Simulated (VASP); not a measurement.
# WSe2 in VASP: a series of runs

WSe2 is run at these levels: r2SCAN; tasks: single point.

Everything below comes from runs of VASP 6.6.1. Logs are shortened: lines on timing, memory, paths and dates and some standing lists are left out, and cuts for length are marked.

**1. The cell of the first run**

The cell holds a slab with vacuum, 3 atoms: a = 3.503 Å, b = 3.503 Å, c = 14.948 Å, α = 90.00°, β = 90.00°, γ = 120.00°.

**2. Single point, r2SCAN**

POSCAR

```
WSe2
1.0
    3.5026378621      0.0000000000      0.0000000000
   -1.7513189311      3.0333733688      0.0000000000
    0.0000000000      0.0000000000     14.9476362673
W Se
1 2
Direct
    0.0000000000      0.0000000000      0.0000000000
    0.3333333333      0.6666666667      0.0997865200
    0.3333333333      0.6666666667      0.9002134800
```

INCAR.step1

```
SYSTEM = WSe2
PREC = Accurate
ENCUT = 520
ISMEAR = 0
SIGMA = 0.05
LREAL = .FALSE.
LASPH = .TRUE.
NELM = 60
NBANDS = 20
GGA = PE
ALGO = Normal
EDIFF = 1E-4
LWAVE = .TRUE.
LCHARG = .FALSE.
```

INCAR.step2

```
SYSTEM = WSe2
PREC = Accurate
ENCUT = 520
EDIFF = 1E-6
ISMEAR = 0
SIGMA = 0.05
LREAL = .FALSE.
LASPH = .TRUE.
NELM = 60
ALGO = Normal
ISIF = 2
LWAVE = .FALSE.
LCHARG = .FALSE.
METAGGA = R2SCAN
LMIXTAU = .TRUE.
NBANDS = 20
ISTART = 1
```

KPOINTS

```
Automatic mesh
0
G
  12 12 2
  0 0 0
```

Potentials or basis: VASP PAW PBE potentials, release 64 (W_sv, Se).

The run is started by

```console
cat potpaw_PBE.64/W_sv/POTCAR potpaw_PBE.64/Se/POTCAR > POTCAR
cp INCAR.step1 INCAR
mpirun -np 1 vasp_std > vasp.out
cp INCAR.step2 INCAR
mpirun -np 1 vasp_std > vasp.out
```

OUTCAR:

```text
SYSTEM = WSe2
   PREC = Accurate
   ENCUT = 520
   EDIFF = 1E-6
   ISMEAR = 0
   LREAL = .FALSE.
   LASPH = .TRUE.
   NELM = 60
   ISIF = 2
   METAGGA = R2SCAN
   ISTART = 1

 ion  position               nearest neighbor table
   1  0.000  0.000  0.000-   2 2.51   3 2.51   2 2.51   3 2.51   2 2.51   3 2.51
   2  0.333  0.667  0.100-   1 2.51   1 2.51   1 2.51
   3  0.333  0.667  0.900-   1 2.51   1 2.51   1 2.51

  LATTYP: Found a hexagonal cell.
 ALAT       =     3.5026378621
 C/A-ratio  =     4.2675368839

  Lattice vectors:

 A1 = (   3.5026378621,   0.0000000000,   0.0000000000)
 A2 = (  -1.7513189311,   3.0333733688,   0.0000000000)
 A3 = (   0.0000000000,   0.0000000000,  14.9476362673)

Analysis of symmetry for initial positions (statically):
=====================================================================
 Subroutine PRICEL returns:
 Original cell was already a primitive cell.

 Routine SETGRP: Setting up the symmetry group for a
 hexagonal supercell.

 Subroutine GETGRP returns: Found 12 space group operations
 (whereof 12 operations were pure point group operations)
 out of a pool of 24 trial point group operations.

The static configuration has the point symmetry D_3h.

Analysis of symmetry for dynamics (positions and initial velocities):
=====================================================================
 Subroutine PRICEL returns:
 Original cell was already a primitive cell.

 Routine SETGRP: Setting up the symmetry group for a
 hexagonal supercell.

 Subroutine GETGRP returns: Found 12 space group operations
 (whereof 12 operations were pure point group operations)
 out of a pool of 24 trial point group operations.

The dynamic configuration has the point symmetry D_3h.

 Subroutine INISYM returns: Found 12 space group operations
 (whereof 12 operations are pure point group operations),
 and found     1 'primitive' translations

----------------------------------------------------------------------------------------

                                     Primitive cell

  volume of cell :     158.8158

  direct lattice vectors                    reciprocal lattice vectors
     3.502637862  0.000000000  0.000000000     0.285499112  0.164832989  0.000000000
    -1.751318931  3.033373369  0.000000000     0.000000000  0.329665979  0.000000000
     0.000000000  0.000000000 14.947636267     0.000000000  0.000000000  0.066900210

[... 83 lines left out ...]
   ENCUT  =  520.0 eV  38.22 Ry    6.18 a.u.   6.51  6.51 27.79*2*pi/ulx,y,z
   NELM   =     60;   NELMIN=  2; NELMDL=  0     # of ELM steps
   EDIFF  = 0.1E-05   stopping-criterion for ELM
   LREAL  =      F    real-space projection
   EDIFFG = 0.1E-04   stopping-criterion for IOM
   NSW    =      0    number of steps for IOM
   IBRION =     -1    ionic relax: 0-MD 1-quasi-New 2-CG
   NFREE  =      0    steps in history (QN), initial steepest desc. (CG)
   ISIF   =      2    stress and relaxation
   ISYM   =      2    0-nonsym 1-usesym 2-fastsym
   POTIM  = 0.5000    time-step for ionic-motion
   TEBEG  =    0.0;   TEEND  =   0.0 temperature during run
   PSTRESS=    0.0 pullay stress
   NELECT =      26.0000    total number of electrons
   NUPDOWN=      -1.0000    fix difference up-down
   EMIN   =  10.00;   EMAX   =-10.00  energy-range for DOS
   EFERMI =   0.00;   METHOD = LEGACY
   ISMEAR =     0;   SIGMA  =   0.05  broadening in eV -4-tet -1-fermi 0-gaus
   EFERMI_NEDOS =   21; number of points for ismear=-14 and -15
   IALGO  =     38    algorithm
   IMIX   =      4    mixing-type and parameters
     AMIX     =   0.40;   BMIX     =  1.00
     AMIX_MAG =   1.60;   BMIX_MAG =  1.00
  volume/ion in A,a.u.               =      52.94       357.25
  Fermi-wavevector in a.u.,A,eV,Ry     =   0.895574  1.692389 10.912587  0.802053
  Thomas-Fermi vector in A             =   2.017923
   LORBIT       =      0    0 simple, 1 ext, 2 COOP (PROOUT), +10 PAW based schemes
   METAGGA = R2SCAN    functional components
   LHFCALC =     F    Hartree Fock is set to
   AEXX    =    0.0000 exact exchange contribution
   IVDW    =     0    specifies the selected vdW correction
   LEPSILON=     F    determine dielectric tensor
   LRPA    =     F    only Hartree local field effects (RPA)
 non-spin polarized calculation
 Gauss-broadening in eV      SIGMA  =   0.05
  energy-cutoff  :      520.00
  volume of cell :      158.82
 maximum number of plane-waves:      4340
 NGX is ok and might be reduce to    28

 number of electron      25.9999998 magnetization

 Free energy of the ion-electron system (eV)
  ---------------------------------------------------
  ext. energy  EPLUGINS =         0.00000000
  ---------------------------------------------------
  free energy    TOTEN  =       -81.25172916 eV

  energy without entropy =      -81.25142425  energy(sigma->0) =      -81.25157671

 E-fermi :  -0.6687     XC(G=0):  -4.9425

 val. band max:       -0.6989608396   @ k =   0.0000   0.0000   0.5000
 cond. band min:      -0.6228811875   @ k =   0.3333   0.3333   0.5000
 fundamental gap:      0.0760796520
 Fermi energy:        -0.6686519290

 k-point     1 :       0.0000    0.0000    0.0000
  band No.  band energies     occupation
      1     -77.3813      2.00000
      2     -40.9680      2.00000
      3     -40.9680      2.00000
      4     -40.8688      2.00000
      5     -16.6842      2.00000
      6     -14.7437      2.00000
[... 541 lines left out ...]
     19       6.0232      0.00000
     20       6.1205      0.00000

 [... further k-points ...]

------------------------ aborting loop because EDIFF is reached ----------------------------------------

  FORCE on cell =-STRESS in cart. coord.  units (eV):
  Direction    XX          YY          ZZ          XY          YZ          ZX
  --------------------------------------------------------------------------------------
  -------------------------------------------------------------------------------------
  Total       -2.2830874     -2.2830874      6.7192983      0.0000000      0.0000000     -0.0000000
  in kB      -23.0324161    -23.0324161     67.7861351      0.0000000      0.0000000     -0.0000000
  external PRESSURE =       7.2404343 kB  Pullay stress =       0.0000000 kB

 VOLUME and BASIS-vectors are now :
 -----------------------------------------------------------------------------
  energy-cutoff  :      520.00
  volume of cell :      158.82
      direct lattice vectors                 reciprocal lattice vectors
     3.502637862  0.000000000  0.000000000     0.285499112  0.164832989  0.000000000
    -1.751318931  3.033373369  0.000000000     0.000000000  0.329665979  0.000000000
     0.000000000  0.000000000 14.947636267     0.000000000  0.000000000  0.066900210

 POSITION                                       TOTAL-FORCE (eV/Angst)
 -----------------------------------------------------------------------------------
      0.00000      0.00000      0.00000        -0.000000      0.000000      0.000000
     -0.00000      2.02225      1.49157         0.000000     -0.000000      2.255011
     -0.00000      2.02225     13.45606         0.000000     -0.000000     -2.255011
 -----------------------------------------------------------------------------------
    total drift:                               -0.000000      0.000000     -0.000000

  FREE ENERGIE OF THE ION-ELECTRON SYSTEM (eV)
  ---------------------------------------------------
  free  energy   TOTEN  =       -81.2517291641 eV

  energy  without entropy=      -81.2514242489  energy(sigma->0) =      -81.25157671
```

OSZICAR.step1:

```text
N       E                     dE             d eps       ncg     rms          rms(c)
DAV:   1     0.165971971549E+03    0.16597E+03   -0.11911E+04  1824   0.110E+03
DAV:   2    -0.871748970314E+01   -0.17469E+03   -0.16888E+03  1916   0.255E+02
DAV:   3    -0.219167769981E+02   -0.13199E+02   -0.13095E+02  2032   0.638E+01
DAV:   4    -0.221521618568E+02   -0.23538E+00   -0.23439E+00  1916   0.934E+00
DAV:   5    -0.221562165780E+02   -0.40547E-02   -0.40545E-02  1948   0.133E+00    0.205E+01
DAV:   6    -0.212535484660E+02    0.90267E+00   -0.62679E+00  1636   0.150E+01    0.694E+00
DAV:   7    -0.211572742155E+02    0.96274E-01   -0.13734E+00  1624   0.633E+00    0.432E+00
DAV:   8    -0.211026686646E+02    0.54606E-01   -0.23653E-01  1756   0.312E+00    0.485E-01
DAV:   9    -0.211024434961E+02    0.22517E-03   -0.10386E-02  1996   0.649E-01    0.270E-01
DAV:  10    -0.211021035062E+02    0.33999E-03   -0.16124E-03  1780   0.266E-01    0.439E-02
DAV:  11    -0.211020105685E+02    0.92938E-04   -0.18478E-04  1520   0.854E-02
   1 F= -.21102011E+02 E0= -.21101759E+02  d E =-.504066E-03
```

It took 4.9 min on 1 thread of AMD EPYC 9R45 (Zen 5), shared host; peak memory 0.35 GiB.

What came out:

| Quantity | Value |
| --- | --- |
| Free energy | -81.2517 eV |
| Largest force | 2.255 eV/Å |
| Band gap on the k mesh | 0.08 eV (least direct gap 0.95 eV) |

Forces in eV/Å, atoms in the order of the input:
```
W    0.000  0.000  0.000
Se   0.000  0.000  2.255
Se   0.000  0.000 -2.255
```

Caveat: there is no dipole correction, which matters where the two faces differ; the PAW data sets were made with another functional, which shifts forces and pressure a little; spin-orbit coupling is left out, which moves the levels of the heavy elements.

[end of part 1 of 3]
